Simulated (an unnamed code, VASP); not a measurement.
**One calculation of Zr3TaZn, two programs**

```
CELL_PARAMETERS angstrom
3.78591 0.00000 0.00000
0.00000 3.78591 0.00000
0.00000 0.00000 3.78591
ATOMIC_POSITIONS crystal
Zr 0.00000 0.50000 0.50000
Zr 0.50000 0.00000 0.50000
Zr 0.50000 0.50000 0.00000
Ta 0.00000 0.00000 0.00000
Zn 0.50000 0.50000 0.50000
```

Alike in both runs: task relaxation of cell and atoms; functional PBE; k mesh 4 × 4 × 4; occupations gaussian, width 0.1 eV; no spin polarisation.

|  | VASP | unnamed code |
| --- | --- | --- |
| version | VASP 6.6.1 | unnamed code |
| potentials or method | VASP PAW PBE potentials, release 64 (Zr_sv, Ta_pv, Zn), cutoff 600 eV | scalar-relativistic, plane waves, PAW |
| valence electrons in the cell | 59 | 61 |

```csv
,VASP,unnamed code,unnamed code less VASP
"gap on the k mesh at the Fermi level, each at its own relaxed structure (eV)",none,none,-
relaxed volume (Å³/atom),23.49,23.63,+0.141
relaxed length of the cell vector where the two differ most in proportion (Å),4.897,4.907,+0.0098
```

A gap of «none» marks a metal or a gap that the smearing closes. VASP's potentials hold 59 valence electrons a cell and the unnamed code's 61, so a difference there can come from the potentials and not from the codes.

The k mesh is coarse, so the values compare programs but aren't converged. Spin-orbit coupling is off throughout. Noted on VASP's run: the volume moved by over 15 %.

How long it took:

- unnamed code: 21 s of wall time on 1 thread of an Arm Neoverse V2, started by `dft run input.yaml --threads 1 --pin off --max-ram 2048MiB --backend cpu --events-out ev --progress --plain --runs-dir out`.

Each run was timed once on a shared host, so it is rough. The unnamed code's time covers its whole relaxation, of 11 steps. The unnamed code was a development build. These times show the scale of the cost.
